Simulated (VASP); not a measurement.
Write the native input for VASP 6.6.1 that does the following.

```
Task                   : single point
Functional             : PBE
Dispersion             : D3(BJ)
Potentials or basis    : VASP PAW PBE potentials, release 64 (Ru_pv, Rh_pv)
Cutoff                 : 400 eV
k mesh                 : 15 × 15 × 1
Occupations            : methfessel-paxton, width 0.1 eV
Spin                   : no spin polarisation
Dipole correction      : yes
Further INCAR settings : ALGO = Normal; EDIFF = 1e-06; NBANDS = 68; NELMDL = -8
```

The structure of RuRh (an interface model) lies in POSCAR:

```
RuRh
1.0
    2.7197522748      0.0000000000      0.0000000000
   -1.3598761374      2.3553745620      0.0000000000
    0.0000000000      0.0000000000     27.3788252951
Ru Rh
4 4
Direct
    0.3333333333      0.6666666667      0.2191474592
    0.6666666667      0.3333333333      0.2948720877
    0.3333333333      0.6666666667      0.3733225072
    0.6666666667      0.3333333333      0.4513199484
    0.3333333333      0.6666666667      0.5307448999
    0.0000000000      1.0000000000      0.6127307842
    0.6666666667      0.3333333333      0.6925279840
    0.3333333333      0.6666666667      0.7714253876
```

These files were run (other wordings do the same):

INCAR

```
SYSTEM = RuRh
ALGO = Normal
DIPOL = 0.5 0.5 0.493
EDIFF = 1E-6
ENCUT = 400
GGA = PE
GGA_COMPAT = .FALSE.
IDIPOL = 3
ISIF = 2
ISMEAR = 1
IVDW = 12
LASPH = .TRUE.
LCHARG = .FALSE.
LDIPOL = .TRUE.
LREAL = .FALSE.
LWAVE = .FALSE.
NBANDS = 68
NELM = 120
NELMDL = -8
PREC = Accurate
SIGMA = 0.1
```

KPOINTS

```
k-points
0
G
  15 15 1
  0 0 0
```

Potentials or basis: VASP PAW PBE potentials, release 64 (Ru_pv, Rh_pv).

Launch:

```bash
$ cat potpaw_PBE.64/Ru_pv/POTCAR potpaw_PBE.64/Rh_pv/POTCAR > POTCAR
$ mpirun -np 1 vasp_std > vasp.out
```

It gave:

* Largest force: 0.168 eV/Å
* Band gap on the k mesh: zero (bands 58 and 59 overlap by 2.00 eV)
* Dispersion energy per atom: -0.542 eV

Wall time 36 min on 1 thread of Intel Xeon 8259CL, with other jobs on the host, peak memory 0.34 GiB.
